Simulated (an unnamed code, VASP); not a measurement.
## One calculation of Ca, two programs

The input INCAR:

```
SYSTEM = Ca
PREC = Accurate ; ENCUT = 520
EDIFF = 1E-6 ; ISMEAR = 0
SIGMA = 0.15 ; LREAL = .False.
LASPH = .True. ; NELM = 80
ALGO = Normal ; ISIF = 2
LWAVE = .False. ; LCHARG = .False.
GGA = PE ; NBANDS = 11
```

The input KPOINTS:

```
regular mesh
0
Gamma
  14 14 14
  0 0 0
```

File POSCAR:

```
Ca
1.0
    0.0000000000      2.5706640000      2.5706640000
    2.5706640000      0.0000000000      2.5706640000
    2.5706640000      2.5706640000      0.0000000000
Ca
1
Direct
    0.0000000000      0.0000000000      0.0000000000
```

Input for the unnamed code:

```yaml
crystal:
  lattice:
    - [0.0, 2.570664, 2.570664]
    - [2.570664, 0.0, 2.570664]
    - [2.570664, 2.570664, 0.0]
  atoms:
    - { symbol: Ca, position: [0.0, 0.0, 0.0] }
basis:
  ecutwfc: 420
kpoints:
  mp_grid: { grid: [14, 14, 14] }
hamiltonian:
  xc: pbe
scf:
  occupations: { method: gaussian, width: 0.15 }
output:
  forces: true
  stress: true
  eigenvalues: true
```

Change from the starting cell: strain -0.080 along x and y, -0.080 along z, atoms carried along.

Alike in both runs: task single point; functional PBE; k mesh 14 × 14 × 14; occupations gaussian, width 0.15 eV; no spin polarisation.

```csv
,VASP,unnamed code
version,VASP 6.6.1,unnamed code
potentials or method,"VASP PAW PBE potentials, release 64 (Ca_sv)","scalar-relativistic, plane waves, PAW"
plane-wave cutoff (eV),520,420
valence electrons in the cell,10,10
```

|  | VASP | unnamed code | unnamed code less VASP |
| --- | --- | --- | --- |
| gap on the k mesh at the Fermi level (eV) | none | none | - |
| pressure (GPa) | 5.3 | 5.3 | -0.01 |

A gap of «none» marks a metal or a gap that the smearing closes.

How long it took:

|  | unnamed code | VASP |
| --- | --- | --- |
| wall time | 1.6 s | not given |
| run on | 1 thread | 1 core |
| processor | Arm Neoverse V1 | Intel Xeon Platinum 8559C (Emerald Rapids) |
| launch command | `dft run input.yaml --threads 1 --pin off --max-ram 2560MiB --backend cpu --events-out ev --progress --plain --runs-dir out` | `mpirun -np 1 vasp_std > vasp.out` |

Each run was timed once on a shared host, so it is rough. A time includes anything else that the run computed. The unnamed code was a development build. These times show the scale of the cost.
